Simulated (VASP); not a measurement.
Here is a VASP 6.6.1 calculation.

The input INCAR:

```
PREC = Accurate ; ENCUT = 500
EDIFF = 1E-6 ; ISMEAR = 0
SIGMA = 0.01 ; LREAL = False
LASPH = True ; NELM = 120
ALGO = Normal ; ISIF = 2
LWAVE = False ; LCHARG = False
GGA = PE ; NBANDS = 17
GGA_COMPAT = False
```

File KPOINTS:

```
regular mesh
0
Gamma
  10 10 10
```

POSCAR

```
PbSe
1.0
    0.0000000000      3.1088963744      3.1088963744
    3.1088963744      0.0000000000      3.1088963744
    3.1088963744      3.1088963744      0.0000000000
Pb Se
1 1
Direct
    0.0000000000      0.0000000000      0.0000000000
    0.5000000000      0.5000000000      0.5000000000
```

Potentials or basis: VASP PAW PBE potentials, release 64 (Pb_d, Se).

Run with:

```sh
$ cat potpaw_PBE.64/Pb_d/POTCAR potpaw_PBE.64/Se/POTCAR > POTCAR
$ mpirun -np 1 vasp_std > vasp.out
```

Q: What does it give for the pressure?

A: 0.0 GPa.

Q: Predict the band gap on the k mesh.

A: 0.44 eV.

Caveat: spin-orbit coupling is left out, which moves the levels of the heavy elements. A k mesh can miss the band edges.

Timing: the PBE single point behind this (2 atoms in its input) needed 67 s on one MPI rank of Intel Xeon (Emerald Rapids). The host was shared with other jobs.
